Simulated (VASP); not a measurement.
Write the native input for VASP 6.6.1 that does the following.

* Task: single point
* Functional: PBE
* Potentials or basis: VASP PAW PBE potentials, release 64 (B)
* Cutoff: 520 eV
* k mesh: 1 × 1 × 1
* Occupations: fermi-dirac, width 0.1 eV
* Spin: collinear spin, ferromagnetic start
* Starting moments: [0.8] μB
* Dipole correction: no
* Further INCAR settings: ALGO = Normal; EDIFF = 1e-07; NBANDS = 12

The structure of B lies in POSCAR:

```
B
1.0
    9.0000000000      0.0000000000      0.0000000000
    0.0000000000      9.1000000000      0.0000000000
    0.0000000000      0.0000000000      9.2000000000
B
1
Direct
    0.5000000000      0.5000000000      0.5000000000
```

These files were run (other wordings do the same):

INCAR

```
  ALGO = Normal
  EDIFF = 1E-7
  ENCUT = 520
  GGA = PE
  ISIF = 2
  ISMEAR = -1
  ISPIN = 2
  LASPH = T
  LCHARG = F
  LORBIT = 11
  LREAL = F
  LWAVE = F
  MAGMOM = 0.8
  NBANDS = 12
  NELM = 150
  PREC = Accurate
  SIGMA = 0.1
```

KPOINTS

```
k-points
0
Gamma
  1 1 1
```

Potentials or basis: VASP PAW PBE potentials, release 64 (B).

Launch:

```sh
$ cat potpaw_PBE.64/B/POTCAR > POTCAR
$ mpirun -np 1 vasp_gam > vasp.out
```

Results of the run:

```json
{
 "Gap between the frontier levels": "zero (filled and empty bands touch)",
 "Net moment": "1.00 μB per cell",
 "Site moments": "B +0.42 μB",
 "Valence electrons inside the program's atomic spheres": "B 1.35"
}
```

Run time: 65 s on 1 thread of Intel(R) Xeon(R) Platinum 8488C (Sapphire Rapids), on a shared host, peak memory 0.9 GiB.
